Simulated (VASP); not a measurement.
Write the native input for VASP 6.6.1 that does the following.

| Item | Value |
| --- | --- |
| Task | single point |
| Functional | PBE |
| Potentials or basis | VASP PAW PBE potentials, release 64 (Co, W_sv) |
| Cutoff | 600 eV |
| k mesh | 6 × 6 × 1 |
| Occupations | gaussian, width 0.1 eV |
| Spin | collinear spin, ferromagnetic start |
| Starting moments | [3.0, 3.0, 3.0, 3.0, 3.0, 3.0, 3.0, 3.0, 0.0, 0.0] μB |
| Dipole correction | no |
| Further INCAR settings | ALGO = Normal; EDIFF = 1e-06; NBANDS = 65 |

The structure of Co4W lies in POSCAR:

```
Co4W
1.0
    2.6155121180     -0.0000000029      0.0000000000
   -1.3077560564      2.2650999395      0.0000000000
    0.0000000000      0.0000000000     20.3914499280
Co W
8 2
Direct
    0.3333333333      0.6666666667      0.0472541709
    0.3333333333      0.6666666667      0.4527458291
    0.3333333333      0.6666666667      0.6442729228
    0.3333333333      0.6666666667      0.8557270772
    0.6666666667      0.3333333333      0.1442729228
    0.6666666667      0.3333333333      0.3557270772
    0.6666666667      0.3333333333      0.5472541709
    0.6666666667      0.3333333333      0.9527458291
    0.3333333333      0.6666666667      0.2500000000
    0.6666666667      0.3333333333      0.7500000000
```

These files were run (other wordings do the same):

INCAR

```
PREC = Accurate ; ENCUT = 600
EDIFF = 1E-6 ; ISMEAR = 0
SIGMA = 0.1 ; LREAL = F
LASPH = T ; NELM = 200
ALGO = Normal ; ISIF = 2
LWAVE = F ; LCHARG = F
ISPIN = 2 ; MAGMOM = 3 3 3 3 3 3 3 3 0 0
LORBIT = 11 ; LMAXMIX = 4
GGA = PE ; NBANDS = 65
GGA_COMPAT = F
```

KPOINTS

```
Automatic mesh
0
Gamma
  6 6 1
```

Potentials or basis: VASP PAW PBE potentials, release 64 (Co, W_sv).

Command:

```console
$ cat potpaw_PBE.64/Co/POTCAR potpaw_PBE.64/W_sv/POTCAR > POTCAR
$ mpirun -np 1 vasp_std > vasp.out
```

It gave:

```json
{
  "Pressure": "0.1 GPa",
  "Largest force": "0.050 eV/Å",
  "Net moment": "9.89 μB per cell",
  "Site moments": "Co +1.59, +1.06 (each value once); W -0.19 μB",
  "Valence electrons inside the program's atomic spheres": "Co 8.16, 8.24 (each value once); W 12.34"
}
```

Caveat: the k points lie up to 0.46 Å⁻¹ apart.

Run time: 7.5 min on 1 thread of Oxide Virtual Turin-like Processor (shared host), peak memory 0.39 GiB.
